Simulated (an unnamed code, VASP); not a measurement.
# One calculation of Yb, two programs

```
Yb
1.0
     3.87990    0.00000    0.00000
    -1.93995    3.36009    0.00000
     0.00000    0.00000    6.38590
Yb
2
Direct
  0.66667 0.33333 0.75000
  0.33333 0.66667 0.25000
```

Alike in both runs: task relaxation of cell and atoms; functional LDA; k mesh 6 × 6 × 3; occupations fermi-dirac, width 0.05 eV; collinear spin.

|  | VASP | unnamed code |
| --- | --- | --- |
| version | VASP 6.6.1 | unnamed code |
| potentials or method | VASP PAW PBE potentials, release 64 (Yb), cutoff 600 eV | all-electron LAPW, scalar-relativistic |

|  | VASP | unnamed code | unnamed code less VASP |
| --- | --- | --- | --- |
| net moment per atom (μB) | 0.00 | 0.00 | 0.000 |
| relaxed volume (Å³/atom) | 28.85 | 28.93 | +0.072 |
| relaxed cell length with the largest relative difference (Å) | 5.591 | 5.597 | +0.0059 |

VASP's potentials were made for PBE, not for LDA. LDA's correlation is that of Perdew and Zunger in VASP and of Perdew and Wang (1992) in the unnamed code. The unnamed code ran all-electron here, and VASP with PAW potentials.

Neither program's run includes spin-orbit coupling. Noted on VASP's run: the volume moved by over 15 %. Noted on the unnamed code's run: the k mesh is thin for a metal, which can move the energy by tens of meV per atom; the open f shell may have settled in a state that isn't the lowest; the volume moved by over 15 %.

How long it took:

|  | VASP | unnamed code |
| --- | --- | --- |
| wall time | not given | 58 s |
| run on | 1 core | 2 threads |
| processor | Intel Xeon 6975P-C (Granite Rapids) | Intel Xeon Platinum 8259CL (Skylake/Cascade Lake) |
| launch command | `mpirun -np 1 vasp_std > vasp.out` | `dft run input.yaml --threads 2 --pin off --max-ram 6144MiB --backend cpu --events-out ev --progress --plain --runs-dir out` |

Each run was timed once on a shared host, so it is rough. The unnamed code's time covers its whole relaxation, of 7 steps. The unnamed code was a development build. These times show the scale of the cost.
